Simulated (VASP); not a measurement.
# Al6SiN6Cl2 in VASP: single point with LDA

Aim: the single point of Al6SiN6Cl2 with LDA.

All numbers are computed with VASP 6.6.1; they aren't measurements. Logs are shortened: lines on timing, memory, paths and dates and some standing lists are left out, and cuts for length are marked.

### Step 1. The cell of the first run

The cell holds a slab with vacuum, 15 atoms: a = 5.387 Å, b = 5.871 Å, c = 17.278 Å, α = 90.00°, β = 90.00°, γ = 117.31°.

### Step 2. Single point, LDA

Contents of INCAR:

```
ALGO = Normal ; EDIFF = 1E-6
ENCUT = 520 ; GGA_COMPAT = False
ISIF = 2 ; ISMEAR = -1
LASPH = True ; LCHARG = False
LREAL = False ; LWAVE = False
NBANDS = 46 ; NELM = 120
NELMDL = -8 ; PREC = Accurate
SIGMA = 0.05
```

Contents of KPOINTS:

```
k-points
0
Gamma
  2 2 1
```

Contents of POSCAR:

```
Al6SiN6Cl2
1.0
    5.3866780000      0.0000000000      0.0000000000
   -2.6933390000      5.2171280000      0.0000000000
    0.0000000000      0.0000000000     17.2778170000
Al N Si Cl
6 6 1 2
Direct
    0.6666632013      0.0000000000      0.0578776821
    0.1731453653      0.4639142455      0.0378809429
    0.1109512279     -0.0865993704      0.1313013097
    0.6319559997      0.4186786293      0.1335643270
    0.4202665553     -0.2950090548      0.1650034839
    0.0243904444      0.2717012119      0.1889995710
    0.5397007546      0.6587340774      0.0528770504
    1.0240091553      0.1611039637      0.0830081717
    0.0017204040      0.5593307276      0.1156974866
    0.4734350364      0.0465006801      0.1271167532
    0.3758132437      0.4333227017      0.2077982421
   -0.1409107673     -0.0960298463      0.2097834466
    0.6284515639     -0.0640965681      0.2765164141
    0.7653208242     -0.1417063181      0.3728190894
    0.7051526481      0.3359511210      0.2687087148
```

Potentials or basis: VASP PAW LDA potentials, release 64 (Al, N, Si, Cl).

Started as:

```bash
> cat potpaw_LDA.64/Al/POTCAR potpaw_LDA.64/N/POTCAR potpaw_LDA.64/Si/POTCAR potpaw_LDA.64/Cl/POTCAR > POTCAR
> mpirun -np 1 vasp_std > vasp.out
```

OUTCAR:

```text
EDIFF = 1E-6
   ENCUT = 520
   ISIF = 2
   ISMEAR = -1
   LASPH = True
   LREAL = False
   NELM = 120
   NELMDL = -8
   PREC = Accurate

 ion  position               nearest neighbor table
   1  0.667  0.000  0.058-  10 1.69   8 1.77   7 1.80   5 2.47   2 2.86   4 2.87   6 2.93   3 2.95
                             2 3.07   3 3.07
   2  0.173  0.464  0.038-   8 1.76   7 1.79   9 1.86   5 2.62   6 2.81   1 2.86   1 3.07   4 3.08
                             3 3.24   4 3.25
   3  0.111  0.913  0.131-  10 1.74  12 1.90   9 1.90   8 1.91   5 2.55   6 2.56   4 2.87   1 2.95
                             4 3.01   1 3.07   2 3.24
   4  0.632  0.419  0.134-   9 1.80  11 1.91  10 1.95   7 2.20  15 2.45   5 2.49   6 2.79   1 2.87
                             3 2.87   3 3.01   2 3.08   6 3.13   2 3.25
   5  0.420  0.705  0.165-  11 1.67  10 2.00   7 2.10   9 2.18  12 2.24  13 2.33   1 2.47   4 2.49
                             6 2.49   3 2.55   2 2.62
   6  0.024  0.272  0.189-  11 1.72   8 1.94  12 1.95   9 2.16  15 2.36   5 2.49   3 2.56  13 2.62
                             4 2.79   2 2.81   1 2.93   4 3.13
   7  0.540  0.659  0.053-   2 1.79   1 1.80   5 2.10   4 2.20
   8  0.024  0.161  0.083-   2 1.76   1 1.77   3 1.91   6 1.94
   9  0.002  0.559  0.116-   4 1.80   2 1.86   3 1.90   6 2.16   5 2.18
  10  0.473  0.047  0.127-   1 1.69   3 1.74   4 1.95   5 2.00
  11  0.376  0.433  0.208-   5 1.67   6 1.72   4 1.91
  12  0.859  0.904  0.210-  13 1.77   3 1.90   6 1.95   5 2.24
  13  0.628  0.936  0.277-  12 1.77  14 1.96  15 2.19   5 2.33   6 2.62
  14  0.765  0.858  0.373-  13 1.96
  15  0.705  0.336  0.269-  13 2.19   6 2.36   4 2.45

  LATTYP: Found a base centered orthorhombic cell.
 ALAT       =     5.3866780000
 B/A-ratio  =     1.9370483998
 C/A-ratio  =     3.2075087837

  Lattice vectors:

 A1 = (   2.6933390000,  -5.2171280000,   0.0000000000)
 A2 = (   2.6933390000,   5.2171280000,   0.0000000000)
 A3 = (   0.0000000000,   0.0000000000,  17.2778170000)

Analysis of symmetry for initial positions (statically):
=====================================================================
 Subroutine PRICEL returns:
 Original cell was already a primitive cell.

 Routine SETGRP: Setting up the symmetry group for a
 base centered orthorhombic supercell.

 Subroutine GETGRP returns: Found  1 space group operations
 (whereof  1 operations were pure point group operations)
 out of a pool of  8 trial point group operations.

The static configuration has the point symmetry C_1 .

Analysis of symmetry for dynamics (positions and initial velocities):
=====================================================================
 Subroutine PRICEL returns:
 Original cell was already a primitive cell.

 Routine SETGRP: Setting up the symmetry group for a
 base centered orthorhombic supercell.

 Subroutine GETGRP returns: Found  1 space group operations
 (whereof  1 operations were pure point group operations)
 out of a pool of  8 trial point group operations.

The dynamic configuration has the point symmetry C_1 .

 Subroutine INISYM returns: Found  1 space group operations
 (whereof  1 operations are pure point group operations),
 and found     1 'primitive' translations

----------------------------------------------------------------------------------------

                                     Primitive cell

  volume of cell :     485.5583

  direct lattice vectors                    reciprocal lattice vectors
     5.386678000  0.000000000  0.000000000     0.185643174  0.095838170  0.000000000
    -2.693339000  5.217128000  0.000000000     0.000000000  0.191676340  0.000000000
     0.000000000  0.000000000 17.277817000     0.000000000  0.000000000  0.057877682

  length of vectors
     5.386678000  5.871328601 17.277817000     0.208921858  0.191676340  0.057877682

  position of ions in fractional coordinates (direct lattice)
     0.666663201  0.000000000  0.057877682
     0.173145365  0.463914245  0.037880943
     0.110951228  0.913400630  0.131301310
     0.631956000  0.418678629  0.133564327
     0.420266555  0.704990945  0.165003484
     0.024390444  0.271701212  0.188999571
     0.539700755  0.658734077  0.052877050
     0.024009155  0.161103964  0.083008172
     0.001720404  0.559330728  0.115697487
     0.473435036  0.046500680  0.127116753
     0.375813244  0.433322702  0.207798242
     0.859089233  0.903970154  0.209783447
[... 33 lines left out ...]
     0.092821587  0.047919085  0.000000000     0.500000000  0.000000000  0.000000000
     0.000000000  0.095838170  0.000000000     0.000000000  0.500000000  0.000000000
     0.000000000  0.000000000  0.057877682     0.000000000  0.000000000  1.000000000

  Length of vectors
     0.104460929  0.095838170  0.057877682

  Shift w.r.t. Gamma in fractional coordinates (k-lattice)
     0.000000000  0.000000000  0.000000000

 Subroutine IBZKPT returns following result:
 ===========================================

 Found      4 irreducible k-points:

 Following reciprocal coordinates:
            Coordinates               Weight
  0.000000  0.000000  0.000000      1.000000
  0.500000  0.000000  0.000000      1.000000
  0.500000  0.500000  0.000000      1.000000
  0.000000  0.500000  0.000000      1.000000
   k-points           NKPTS =      4   k-points in BZ     NKDIM =      4   number of bands    NBANDS=     46
   number of dos      NEDOS =    301   number of ions     NIONS =     15
   total plane-waves  NPLWV = 268800
   dimension x,y,z NGX =    40 NGY =   48 NGZ =  140
   dimension x,y,z NGXF=    80 NGYF=   96 NGZF=  280
   ions per type =               6   6   1   2
   NGX,Y,Z   is equivalent  to a cutoff of  12.34, 13.59, 13.47 a.u.
   NGXF,Y,Z  is equivalent  to a cutoff of  24.69, 27.18, 26.94 a.u.
 SYSTEM =  unknown system
   PREC   = accura    normal or accurate (medium, high low for compatibility)
   ISTART =      0    job   : 0-new  1-cont  2-samecut
   ICHARG =      2    charge: 1-file 2-atom 10-const
   ISPIN  =      1    spin polarized calculation?
   LNONCOLLINEAR =      F non collinear calculations
   LSORBIT =      F    spin-orbit coupling
   LASPH  =      T    aspherical Exc in radial PAW
   ENCUT  =  520.0 eV  38.22 Ry    6.18 a.u.  10.02 10.92 32.13*2*pi/ulx,y,z
   NELM   =    120;   NELMIN=  2; NELMDL= -8     # of ELM steps
   EDIFF  = 0.1E-05   stopping-criterion for ELM
   LREAL  =      F    real-space projection
   EDIFFG = 0.1E-04   stopping-criterion for IOM
   NSW    =      0    number of steps for IOM
   IBRION =     -1    ionic relax: 0-MD 1-quasi-New 2-CG
   NFREE  =      0    steps in history (QN), initial steepest desc. (CG)
   ISIF   =      2    stress and relaxation
   ISYM   =      2    0-nonsym 1-usesym 2-fastsym
   POTIM  = 0.5000    time-step for ionic-motion
   TEBEG  =    0.0;   TEEND  =   0.0 temperature during run
   PSTRESS=    0.0 pullay stress
   NELECT =      66.0000    total number of electrons
   NUPDOWN=      -1.0000    fix difference up-down
   EMIN   =  10.00;   EMAX   =-10.00  energy-range for DOS
   EFERMI =   0.00;   METHOD = LEGACY
   ISMEAR =    -1;   SIGMA  =   0.05  broadening in eV -4-tet -1-fermi 0-gaus
   EFERMI_NEDOS =   21; number of points for ismear=-14 and -15
   IALGO  =     38    algorithm
   IMIX   =      4    mixing-type and parameters
     AMIX     =   0.40;   BMIX     =  1.00
     AMIX_MAG =   1.60;   BMIX_MAG =  1.00
  volume/ion in A,a.u.               =      32.37       218.45
  Fermi-wavevector in a.u.,A,eV,Ry     =   0.841736  1.590650  9.639983  0.708519
  Thomas-Fermi vector in A             =   1.956328
   LORBIT       =      0    0 simple, 1 ext, 2 COOP (PROOUT), +10 PAW based schemes
   GGA     = CA    functional components
   LHFCALC =     F    Hartree Fock is set to
   AEXX    =    0.0000 exact exchange contribution
   IVDW    =     0    specifies the selected vdW correction
   LEPSILON=     F    determine dielectric tensor
   LRPA    =     F    only Hartree local field effects (RPA)
 non-spin polarized calculation
  energy-cutoff  :      520.00
  volume of cell :      485.56
 maximum number of plane-waves:     13090
   NGX = 21   NGY = 21   NGZ = 65

 number of electron      66.0000000 magnetization

 Free energy of the ion-electron system (eV)
  ---------------------------------------------------
  ext. energy  EPLUGINS =         0.00000000
  ---------------------------------------------------
  free energy    TOTEN  =       -97.11732059 eV

  energy without entropy =      -97.10308520  energy(sigma->0) =      -97.11020289

 E-fermi :  -0.0186     XC(G=0):  -4.9402

 val. band max:       -0.1501185918   @ k =   0.5000   0.0000   0.0000
 cond. band min:       0.1547738996   @ k =   0.0000   0.0000   0.0000
 fundamental gap:      0.3048924914
 Fermi energy:        -0.0186496680

 k-point     1 :       0.0000    0.0000    0.0000
  band No.  band energies     occupation
      1     -17.8798      2.00000
      2     -16.9250      2.00000
      3     -16.3470      2.00000
      4     -15.1889      2.00000
      5     -14.9239      2.00000
      6     -14.5697      2.00000
[... 181 lines left out ...]
     44       5.2018      0.00000
     45       5.5694      0.00000
 [bands above 45 left out]

------------------------ aborting loop because EDIFF is reached ----------------------------------------

  FORCE on cell =-STRESS in cart. coord.  units (eV):
  Direction    XX          YY          ZZ          XY          YZ          ZX
  --------------------------------------------------------------------------------------
  -------------------------------------------------------------------------------------
  Total       19.6177000     18.3353265     11.7942200      0.1722296      1.2581625      2.8483381
  in kB       64.7317418     60.5003452     38.9169170      0.5682991      4.1515085      9.3985474
  external PRESSURE =      54.7163346 kB  Pullay stress =       0.0000000 kB

 VOLUME and BASIS-vectors are now :
 -----------------------------------------------------------------------------
  energy-cutoff  :      520.00
  volume of cell :      485.56
      direct lattice vectors                 reciprocal lattice vectors
     5.386678000  0.000000000  0.000000000     0.185643174  0.095838170  0.000000000
    -2.693339000  5.217128000  0.000000000     0.000000000  0.191676340  0.000000000
     0.000000000  0.000000000 17.277817000     0.000000000  0.000000000  0.057877682

 POSITION                                       TOTAL-FORCE (eV/Angst)
 -----------------------------------------------------------------------------------
      3.59110      0.00000      1.00000         2.302356     -0.996588     -2.406464
     -0.31680      2.42030      0.65450         0.108626      0.068067      0.516193
     -1.86244      4.76533      2.26860        -3.245431     -0.501764      0.056396
      2.27650      2.18430      2.30770        -2.022000     -0.878480      0.035756
      0.36506      3.67803      2.85090        -0.523932      3.784746     -0.902800
     -0.60040      1.41750      3.26550        -1.252716     -1.367731     -0.498296
      1.13300      3.43670      0.91360        -0.041119     -1.076097      0.638489
     -0.30458      0.84050      1.43420         1.767392     -1.680238     -1.539504
     -1.49720      2.91810      1.99900         0.196022      2.080598      0.671440
      2.42500      0.24260      2.19630        -0.641904      1.643445      0.901499
      0.85730      2.26070      3.59030         1.027881     -1.313646     -0.107004
      2.19294      4.71613      3.62460        -1.091223      1.396905     -0.445482
      0.86456      4.88273      4.77760         0.366484     -1.017611     -0.916295
      1.81086      4.47783      6.44150         0.536528     -0.083861      2.305973
      2.89360      1.75270      4.64270         2.513038     -0.057743      1.690101
 -----------------------------------------------------------------------------------
    total drift:                                0.000064     -0.000386      0.000241

  FREE ENERGIE OF THE ION-ELECTRON SYSTEM (eV)
  ---------------------------------------------------
  free  energy   TOTEN  =       -97.1173205866 eV

  energy  without entropy=      -97.1030851988  energy(sigma->0) =      -97.11020289
```

It took 4.6 min on 1 thread of Intel Xeon 8481C, shared host; peak memory 0.48 GiB.

Results:

```yaml
Free_energy: -97.1173 eV
Largest_force: 3.926 eV/Å
Band_gap_on_the_k_mesh: 0.30 eV (least direct gap 0.39 eV)
```

Forces in eV/Å, atoms in the order of the input:
```
Al   2.302 -0.997 -2.406
Al   0.109  0.068  0.516
Al  -3.245 -0.502  0.056
Al  -2.022 -0.878  0.036
Al  -0.524  3.785 -0.903
Al  -1.253 -1.368 -0.498
N   -0.041 -1.076  0.638
N    1.767 -1.680 -1.540
N    0.196  2.081  0.671
N   -0.642  1.643  0.901
N    1.028 -1.314 -0.107
N   -1.091  1.397 -0.445
Si   0.366 -1.018 -0.916
Cl   0.537 -0.084  2.306
Cl   2.513 -0.058  1.690
```

Levels at points of the mesh, in eV from the valence-band top:
```csv
k point,band 30,band 31,band 32,band 33,band 34,band 35,band 36,band 37
"(0.00, 0.00, 0.00)",-1.50,-1.39,-1.07,-0.81,0.30,1.78,2.88,3.25
"(0.50, 0.00, 0.00)",-2.06,-1.32,-0.88,0.00,0.39,1.13,3.46,3.87
"(0.50, 0.50, 0.00)",-1.65,-1.35,-0.89,-0.44,0.31,1.70,2.78,3.09
"(0.00, 0.50, 0.00)",-1.71,-1.46,-0.93,-0.35,0.41,1.27,3.29,3.56
```

Caveat: the k points lie up to 0.66 Å⁻¹ apart; there is no dipole correction, which matters where the two faces differ.
